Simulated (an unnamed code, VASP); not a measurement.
## BaTe: VASP beside the unnamed code

```
Ba Te
1.0
     4.09197    0.00000    0.00000
     0.00000    4.09197    0.00000
     0.00000    0.00000    4.26247
Ba Te
1 1
Direct
  0.00000 0.00000 0.00000
  0.50000 0.50000 0.50000
```

Change from the starting cell: strain -0.040 along x and y, +0.000 along z, atoms carried along.

Alike in both runs: task single point; functional PBEsol; k mesh 6 × 6 × 6; occupations gaussian, width 0.05 eV; no spin polarisation.

```csv
,VASP,unnamed code
version,VASP 6.6.1,unnamed code
potentials or method,"VASP PAW PBE potentials, release 64 (Ba_sv, Te)","scalar-relativistic, plane waves, PAW"
plane-wave cutoff (eV),520,420
valence electrons in the cell,16,26
```

The unnamed code gave:

| Property | Result |
| --- | --- |
| gap on the k mesh at the Fermi level (eV) | 0.45 |
| least direct gap on the mesh (eV) | 0.75 |
| pressure (GPa) | 0.4 |
| traceless stress, the component that is largest in VASP (GPa) | -2.06 |

Task: Estimate VASP's values.

Result: gap on the k mesh at the Fermi level (eV): 0.32; least direct gap on the mesh (eV): 0.62; pressure (GPa): 1.0; traceless stress, the component that is largest in VASP (GPa): -2.07.

VASP's potentials were made for PBE, not for PBEsol. The functional is the same, so the differences come from potentials, cutoffs and numerics. VASP's potentials hold 16 valence electrons a cell and the unnamed code's 26, so a difference there can come from the potentials and not from the codes.

Neither program's run includes spin-orbit coupling.
